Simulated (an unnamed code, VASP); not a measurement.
# ScBr3 in VASP and in the unnamed code

File INCAR:

```
PREC     = Accurate       # precision mode
ENCUT    = 520            # plane-wave cutoff, eV
EDIFF    = 1E-6           # SCF threshold, eV
ISMEAR   = 0              # smearing method
SIGMA    = 0.1            # smearing width, eV
LREAL    = False          # projectors in reciprocal space
LASPH    = True           # aspherical terms in the spheres
NELM     = 150            # most SCF steps
ALGO     = Normal         # electronic algorithm
ISIF     = 2              # what is computed and relaxed
LWAVE    = False          # write WAVECAR
LCHARG   = False          # write CHGCAR
ISPIN    = 2              # spin polarisation
MAGMOM   = 1 0 0 0        # initial moments
LORBIT   = 11             # projections on sites
LMAXMIX  = 4              # l up to which the mixer works
LDIPOL   = True         
IDIPOL   = 3            
DIPOL    = 0.5 0.5 0.312
GGA      = PE             # functional
NBANDS   = 28             # bands
```

File KPOINTS:

```
Automatic mesh
0
Gamma
  4 4 1
```

File POSCAR:

```
ScBr3
1.0
    5.8237463610      0.0000000000      0.0000000000
    0.0000000000      5.8237463610      0.0000000000
    0.0000000000      0.0000000000     24.0049600000
Sc Br
1 3
Direct
    0.0000000000      0.0000000000      0.3124354300
    0.0000000000      0.5000000000      0.3124450246
    0.5000000000      0.0000000000      0.3124258354
    0.5000000000      0.5000000000      0.3124354300
```

Input for the unnamed code:

```yaml
crystal:
  lattice:
    - [5.823746361, 0.0, 0.0]
    - [0.0, 5.823746361, 0.0]
    - [0.0, 0.0, 24.00496]
  atoms:
    - { symbol: Sc, position: [0.0, 0.0, 0.31243543], spin: 1.0 }
    - { symbol: Br, position: [0.0, 0.5, 0.3124450246] }
    - { symbol: Br, position: [0.5, 0.0, 0.3124258354] }
    - { symbol: Br, position: [0.5, 0.5, 0.31243543] }
  periodic: [true, true, false]
basis:
  ecutwfc: 420
kpoints:
  mp_grid: { grid: [4, 4, 1] }
hamiltonian:
  xc: pbe
scf:
  occupations: { method: gaussian, width: 0.1 }
  lower_state_search: "off"
output:
  forces: true
  stress: true
  eigenvalues: true
  populations: true
magnetization:
  spin_polarized: true
```

Alike in both runs: task single point; functional PBE; k mesh 4 × 4 × 1; occupations gaussian, width 0.1 eV; collinear spin.

|  | VASP | unnamed code |
| --- | --- | --- |
| version | VASP 6.6.1 | unnamed code |
| potentials or method | VASP PAW PBE potentials, release 64 (Sc_sv, Br) | scalar-relativistic, plane waves, PAW |
| plane-wave cutoff (eV) | 520 | 420 |
| valence electrons in the cell | 32 | 32 |

```tsv
	VASP	unnamed code	unnamed code less VASP
gap on the k mesh at the Fermi level (eV)	none	none	-
net moment per atom (μB)	0.25	0.25	0.000
size of the moment on the site where the two differ most (μB)	0.77	0.73	-0.034
```

Site moments also hang on the region over which each program counts them. A gap of «none» marks a metal or a gap that the smearing closes. The unnamed code's warnings: structure snapped to symmetry.

How long it took:

- unnamed code: 56 s of wall time on 1 thread of an Intel Xeon at 2.5 GHz (Skylake/Cascade Lake), started by `dft run input.yaml --threads 1 --pin off --max-ram 2560MiB --backend cpu --events-out ev --progress --plain --runs-dir out`.

Each run was timed once on a host shared with other jobs, which can slow it. A time includes anything else that the run computed. The unnamed code was a development build. These times show the scale of the cost.
